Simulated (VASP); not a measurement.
Crystal: Mn3Si.

```xyz
4
Lattice="0.0000 2.8610 2.8610 2.8610 0.0000 2.8610 2.8610 2.8610 0.0000" Properties=species:S:1:pos:R:3 pbc="T T T"
Mn    2.8610    2.8610    2.8610
Mn    1.4305    1.4305    1.4305
Mn    4.2915    4.2915    4.2915
Si    0.0000    0.0000    0.0000
```

Base run:

```yaml
Program: VASP 6.6.1
Functional: r2SCAN
Potentials_or_basis: VASP PAW PBE potentials, release 64 (Mn_pv, Si)
Cutoff: 550 eV
k_mesh: 6 × 6 × 6
Occupations: fermi-dirac, width 0.1 eV
Spin: collinear spin
Starting_moments: "[1.25, 1.39, 1.39, -0.07] μB"
Fixed_moment: 3.6 μB
```

Its results: pressure -16.0 GPa; site moments Mn +1.75, +0.96 (each value once); Si -0.04 μB.

Question: The run is repeated on the same cell with these changes: fixed moment from 3.6 μB to 10.8 μB; moments at the start from [1.25, 1.39, 1.39, -0.07] to [4.03, 3.68, 3.68, -0.05]. What comes out?

Answer: Pressure 34.1 GPa; site moments Mn +3.74, +3.42 (each value once); Si -0.06 μB.

Caveats: the PAW data sets were made with another functional, which shifts forces and pressure a little; the total moment is fixed, so each spin has its own Fermi level and the state may be an excited one; the cell stands under tension (at least some runs); the cell stands under pressure (at least some runs).

Timing: of two timed runs behind this (r2SCAN single point; inputs of 4 atoms), the shorter took 4.9 min of wall time and the longer 6.1 min, on one MPI rank of Intel Xeon 8259CL. Launch command: `mpirun -np 1 vasp_std > vasp.out`. The hosts were shared with other jobs.
